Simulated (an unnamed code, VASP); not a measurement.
**One calculation of TiAl3, two programs**

```xyz
4
Lattice="3.8299 0.0000 0.0000 0.0000 3.8299 0.0000 0.0000 0.0000 3.9483" Properties=species:S:1:pos:R:3 pbc="T T T"
Ti    0.0000    0.0000    0.0000
Al    1.9149    1.9149    0.0000
Al    1.9149    0.0000    1.9742
Al    0.0000    1.9149    1.9742
```

Change from the starting cell: strain -0.030 along x and y, +0.000 along z, atoms carried along.

Alike in both runs: task single point; functional PBEsol; k mesh 12 × 12 × 12; occupations gaussian, width 0.15 eV; no spin polarisation.

|  | VASP | unnamed code |
| --- | --- | --- |
| version | VASP 6.6.1 | unnamed code |
| potentials or method | VASP PAW PBE potentials, release 64 (Ti_sv, Al) | scalar-relativistic, plane waves, PAW |
| plane-wave cutoff (eV) | 520 | 420 |
| valence electrons in the cell | 21 | 21 |

The unnamed code gave:

| Item | Value |
| --- | --- |
| gap on the k mesh at the Fermi level (eV) | none |
| pressure (GPa) | 7.8 |
| traceless stress, the component that is largest in VASP (GPa) | -3.00 |

Q: Which values does VASP return?

A: gap on the k mesh at the Fermi level (eV): none; pressure (GPa): 7.9; traceless stress, the component that is largest in VASP (GPa): -3.01.

VASP's potentials were made for PBE, not for PBEsol. A gap of «none» marks a metal or a gap that the smearing closes. The functional is the same, so the differences come from potentials, cutoffs and numerics.

Time and hardware:

- unnamed code: 3.7 s of wall time on 2 threads of an Arm Neoverse V2, started by `dft run input.yaml --threads 2 --pin off --max-ram 5120MiB --backend cpu --events-out ev --progress --plain --runs-dir out`.

Each run was timed once on a host shared with other jobs, which can slow it. A run may also have computed things that aren't shown. The unnamed code was a development build.
